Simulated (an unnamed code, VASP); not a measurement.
## Si3Sn in VASP and in the unnamed code

Contents of POSCAR:

```
Si3Sn
1.0
    1.9826021429      1.1446558810      6.4982535641
   -1.9826021429      1.1446558810      6.4982535641
    0.0000000000     -2.2893117617      6.4982535642
Si Sn
3 1
Direct
    1.0061337069      0.0061337069      0.0061337069
    0.4931881578      0.4931881578      0.4931881578
    0.3753444186      0.3753444186      0.3753444186
    0.8753337167      0.8753337167      0.8753337167
```

INCAR.step1

```
SYSTEM = Si3Sn
  PREC = Accurate
  ENCUT = 520
  ISMEAR = 0
  SIGMA = 0.01
  LREAL = .FALSE.
  LASPH = .TRUE.
  NELM = 80
  NBANDS = 21
  GGA = PE
  ALGO = Normal
  EDIFF = 1E-4
  LWAVE = .TRUE.
  LCHARG = .FALSE.
```

The input INCAR.step2:

```
SYSTEM = Si3Sn
  PREC = Accurate
  ENCUT = 520
  EDIFF = 1E-6
  ISMEAR = 0
  SIGMA = 0.01
  LREAL = .FALSE.
  LASPH = .TRUE.
  NELM = 80
  ALGO = Normal
  ISIF = 2
  LWAVE = .FALSE.
  LCHARG = .FALSE.
  METAGGA = R2SCAN
  LMIXTAU = .TRUE.
  NBANDS = 21
  ISTART = 1
```

The input KPOINTS:

```
regular mesh
0
G
  6 6 6
  0 0 0
```

Input for the unnamed code:

```yaml
crystal:
  lattice:
    - [1.9826021429, 1.144655881, 6.4982535641]
    - [-1.9826021429, 1.144655881, 6.4982535641]
    - [0.0, -2.2893117617, 6.4982535642]
  atoms:
    - { symbol: Si, position: [1.0061337069, 0.0061337069, 0.0061337069] }
    - { symbol: Si, position: [0.4931881578, 0.4931881578, 0.4931881578] }
    - { symbol: Si, position: [0.3753444186, 0.3753444186, 0.3753444186] }
    - { symbol: Sn, position: [0.8753337167, 0.8753337167, 0.8753337167] }
kpoints:
  mp_grid: { grid: [6, 6, 6] }
hamiltonian:
  xc: r2scan
scf:
  occupations: { method: fixed }
  n_extra_bands: 5
output:
  forces: true
  stress: true
  eigenvalues: true
```

Alike in both runs: task single point; functional r2SCAN; k mesh 6 × 6 × 6; no spin polarisation.

```csv
,VASP,unnamed code
version,VASP 6.6.1,unnamed code
potentials or method,"VASP PAW PBE potentials, release 64 (Si, Sn_d)","plane waves, PAW"
plane-wave cutoff (eV),520,500
occupations,"gaussian, width 0.01 eV",fixed
valence electrons in the cell,26,26
```

The unnamed code gave:

```
gap on the k mesh at the Fermi level (eV)                     : 0.32
pressure (GPa)                                                : 5.5
traceless stress, the component that is largest in VASP (GPa) : 0.08
rms of the force components (eV/Å)                            : 0.069
```

Problem. Which values does VASP return?

Solution. gap on the k mesh at the Fermi level (eV): 0.33; pressure (GPa): 5.4; traceless stress, the component that is largest in VASP (GPa): 0.09; rms of the force components (eV/Å): 0.066.

VASP's potentials were made for PBE, not for r2SCAN. Atom by atom the forces differ by 0.003 eV/Å (rms over components).

Cost of the runs:

|  | VASP | unnamed code |
| --- | --- | --- |
| wall time | not given | 3.8 s |
| run on | 1 core | 2 threads |
| processor | Intel Xeon 8259CL | Intel Xeon 6975P-C (Granite Rapids) |
| launch command | `mpirun -np 1 vasp_std > vasp.out` | `dft run input.yaml --threads 2 --pin off --max-ram 2764MiB --backend cpu --events-out ev --progress --plain --runs-dir out` |

Each time is that of a single run on a host shared with other jobs, which can slow it. A time includes anything else that the run computed. The unnamed code was a development build. These times show the scale of the cost.
